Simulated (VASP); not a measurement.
**HSe: single point with PBE+D3(BJ)**

The system is HSe.

```
H Se
1.0
     0.00000    2.86345    2.86327
     1.69569    0.00000    2.86327
     1.69569    2.86345    0.00000
H Se
1 1
Direct
  0.00000 0.00000 0.00000
  0.50000 0.50000 0.50000
```

| Quantity | Value |
| --- | --- |
| Program | VASP 6.6.1 |
| Task | single point |
| Functional | PBE |
| Dispersion | D3(BJ) |
| Potentials or basis | VASP PAW PBE potentials, release 64 (H, Se) |
| Cutoff | 520 eV |
| k mesh | 16 × 16 × 16 |
| Occupations | gaussian, width 0.1 eV |
| Spin | no spin polarisation |

The pressure is 0.1 GPa and the dispersion energy per atom is -0.214 eV.

Stress tensor (GPa, compression positive):
```
 0.20  0.00  0.00
 0.00 -0.01  0.00
 0.00  0.00 -0.01
```

Levels at points of the mesh, in eV from the Fermi level:
| k point | band 1 | band 2 | band 3 | band 4 | band 5 | band 6 | band 7 | band 8 | band 9 |
| --- | --- | --- | --- | --- | --- | --- | --- | --- | --- |
| (0.00, 0.00, 0.00) | -14.92 | 0.91 | 1.49 | 1.49 | 2.05 | 7.84 | 9.86 | 12.68 | 12.68 |
| (0.50, 0.00, 0.00) | -11.99 | -8.04 | -0.60 | -0.28 | 5.72 | 7.01 | 12.65 | 14.56 | 14.56 |
| (0.50, 0.50, 0.00) | -13.43 | -4.80 | -0.26 | 0.76 | 1.88 | 10.33 | 11.07 | 13.30 | 14.32 |
| (0.50, 0.00, 0.50) | -13.43 | -4.80 | -0.26 | 0.76 | 1.88 | 10.33 | 11.07 | 13.30 | 14.32 |
| (0.00, 0.50, 0.50) | -12.14 | -2.98 | -2.98 | -1.59 | -0.70 | 4.67 | 18.02 | 18.02 | 19.20 |

It took 2.7 min on 1 thread of AMD EPYC 7R43 64-Core Processor (Zen 3) (shared host), peak memory 0.29 GiB.

Caveat: pairwise dispersion overbinds metals, which lowers pressure and volume.
